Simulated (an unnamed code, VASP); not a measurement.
**TaN in VASP and in the unnamed code**

```
Ta N
1.0
     5.15358    0.00000    0.00000
    -2.57679    4.46313    0.00000
     0.00000    0.00000    2.87121
Ta N
3 3
Direct
  0.00000 0.00000 0.00000
  0.33333 0.66667 0.50000
  0.66667 0.33333 0.50000
  0.39347 0.00000 0.00000
  0.60653 0.60653 0.00000
  0.00000 0.39347 0.00000
```

Alike in both runs: functional LDA; k mesh 6 × 6 × 6; occupations gaussian, width 0.1 eV; no spin polarisation.

The unnamed code relaxed the structure, and its values are those at the end. VASP's run is a single point on that final structure, the one shown.

|  | VASP | unnamed code |
| --- | --- | --- |
| version | VASP 6.6.1 | unnamed code |
| potentials or method | VASP PAW LDA potentials, release 64 (Ta_sv_GW, N_h) | scalar-relativistic, plane waves, PAW |
| plane-wave cutoff (eV) | 1330 | 420 |
| valence electrons in the cell | 54 | 54 |

|  | VASP | unnamed code | unnamed code less VASP |
| --- | --- | --- | --- |
| gap on the k mesh at the Fermi level (eV) | none | none | - |
| pressure (GPa) | 1.0 | -0.2 | -1.18 |
| rms of the force components (eV/Å) | 0.001 | 0.003 | +0.0021 |

The unnamed code warns that its potentials were made for another functional, while VASP's fit it. LDA's correlation is that of Perdew and Zunger in VASP and of Perdew and Wang (1992) in the unnamed code. A gap of «none» marks a metal or a gap that the smearing closes.

The k mesh is coarse, so the values compare programs but aren't converged. Neither program's run includes spin-orbit coupling.

Cost of the runs:

- unnamed code: 9.1 s of wall time on 4 threads of an Arm Neoverse V1, started by `dft run input.yaml --threads 4 --pin off --max-ram 10240MiB --backend cpu --events-out ev --progress --plain --runs-dir out`.

Each run was timed once on a host shared with other jobs, which can slow it. The unnamed code's time covers its whole relaxation, of 5 steps. The unnamed code was a development build.
